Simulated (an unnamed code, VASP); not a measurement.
Mg2AlCoC6N6: VASP beside the unnamed code

The input INCAR:

```
PREC = Accurate ; ENCUT = 520
EDIFF = 1E-7 ; ISMEAR = 0
SIGMA = 0.1 ; LREAL = Auto
LASPH = True ; NELM = 150
ALGO = Normal ; ISIF = 2
LWAVE = False ; LCHARG = False
ISPIN = 2 ; MAGMOM = 0 0 0 3 0 0 0 0 0 0 0 0 0 0 0 0
LORBIT = 11 ; LMAXMIX = 4
GGA = PE ; NBANDS = 53
```

The input KPOINTS:

```
Automatic mesh
0
Gamma
  4 4 4
```

The input POSCAR:

```
Mg2AlCoC6N6
1.0
    0.0000000000      5.0495000000      5.0495000000
    5.0495000000      0.0000000000      5.0495000000
    5.0495000000      5.0495000000      0.0000000000
Mg Al Co C N
2 1 1 6 6
Direct
    0.2500000000      0.2500000000      0.2500000000
    0.7500000000      0.7500000000      0.7500000000
    0.5000000000      0.5000000000      0.5000000000
    0.0000000000      0.0000000000      0.0000000000
    0.8101792300      0.1898207700      0.1898207700
    0.1898207700      0.8101792300      0.1898207700
    0.1898207700      0.1898207700      0.8101792300
    0.1898207700      0.8101792300      0.8101792300
    0.8101792300      0.1898207700      0.8101792300
    0.8101792300      0.8101792300      0.1898207700
    0.6943261700      0.3056738300      0.3056738300
    0.3056738300      0.6943261700      0.3056738300
    0.3056738300      0.3056738300      0.6943261700
    0.3056738300      0.6943261700      0.6943261700
    0.6943261700      0.3056738300      0.6943261700
    0.6943261700      0.6943261700      0.3056738300
```

Input for the unnamed code:

```yaml
crystal:
  lattice:
    - [0.0, 5.0495, 5.0495]
    - [5.0495, 0.0, 5.0495]
    - [5.0495, 5.0495, 0.0]
  atoms:
    - { symbol: Mg, position: [0.25, 0.25, 0.25] }
    - { symbol: Mg, position: [0.75, 0.75, 0.75] }
    - { symbol: Al, position: [0.5, 0.5, 0.5] }
    - { symbol: Co, position: [0.0, 0.0, 0.0], spin: 3.0 }
    - { symbol: C, position: [0.81017923, 0.18982077, 0.18982077] }
    - { symbol: C, position: [0.18982077, 0.81017923, 0.18982077] }
    - { symbol: C, position: [0.18982077, 0.18982077, 0.81017923] }
    - { symbol: C, position: [0.18982077, 0.81017923, 0.81017923] }
    - { symbol: C, position: [0.81017923, 0.18982077, 0.81017923] }
    - { symbol: C, position: [0.81017923, 0.81017923, 0.18982077] }
    - { symbol: "N", position: [0.69432617, 0.30567383, 0.30567383] }
    - { symbol: "N", position: [0.30567383, 0.69432617, 0.30567383] }
    - { symbol: "N", position: [0.30567383, 0.30567383, 0.69432617] }
    - { symbol: "N", position: [0.30567383, 0.69432617, 0.69432617] }
    - { symbol: "N", position: [0.69432617, 0.30567383, 0.69432617] }
    - { symbol: "N", position: [0.69432617, 0.69432617, 0.30567383] }
basis:
  ecutwfc: 420
kpoints:
  mp_grid: { grid: [4, 4, 4] }
hamiltonian:
  xc: pbe
scf:
  occupations: { method: gaussian, width: 0.1 }
  lower_state_search: "off"
output:
  forces: true
  stress: true
  eigenvalues: true
  populations: true
magnetization:
  spin_polarized: true
```

Alike in both runs: task single point; functional PBE; k mesh 4 × 4 × 4; occupations gaussian, width 0.1 eV; collinear spin.

```csv
,VASP,unnamed code
version,VASP 6.6.1,unnamed code
potentials or method,"VASP PAW PBE potentials, release 64 (Mg, Al, Co, C, N)","scalar-relativistic, plane waves, PAW"
plane-wave cutoff (eV),520,420
valence electrons in the cell,70,94
```

|  | VASP | unnamed code | unnamed code less VASP |
| --- | --- | --- | --- |
| pressure (GPa) | 0.5 | 0.1 | -0.45 |
| rms of the force components (eV/Å) | 0.151 | 0.172 | +0.0207 |
| net moment per atom (μB) | 0.01 | 0.01 | -0.002 |
| size of the moment on the site where the two differ most (μB) | 0.12 | 0.10 | -0.021 |

Site moments also hang on the region over which each program counts them. Atom by atom the forces differ by 0.197 eV/Å (rms over components). One of these differences is far larger than is usual between the two programs; its cause wasn't traced. VASP's potentials hold 70 valence electrons a cell and the unnamed code's 94, so a difference there can come from the potentials and not from the codes. The unnamed code's warnings: seeded moment not kept.

Noted on VASP's run: the standard files for N, O and F lose accuracy on very short bonds.

Time and hardware:

|  | VASP | unnamed code |
| --- | --- | --- |
| wall time | not given | 31 s |
| run on | 1 core | 1 thread |
| processor | Intel Xeon Platinum 8488C (Sapphire Rapids) | Arm Neoverse V2 |
| launch command | `mpirun -np 1 vasp_std > vasp.out` | `dft run input.yaml --threads 1 --pin off --max-ram 2560MiB --backend cpu --events-out ev --progress --plain --runs-dir out` |

Each time is that of a single run on a shared host, so it is rough. A time includes anything else that the run computed. The unnamed code was a development build. These times show the scale of the cost.
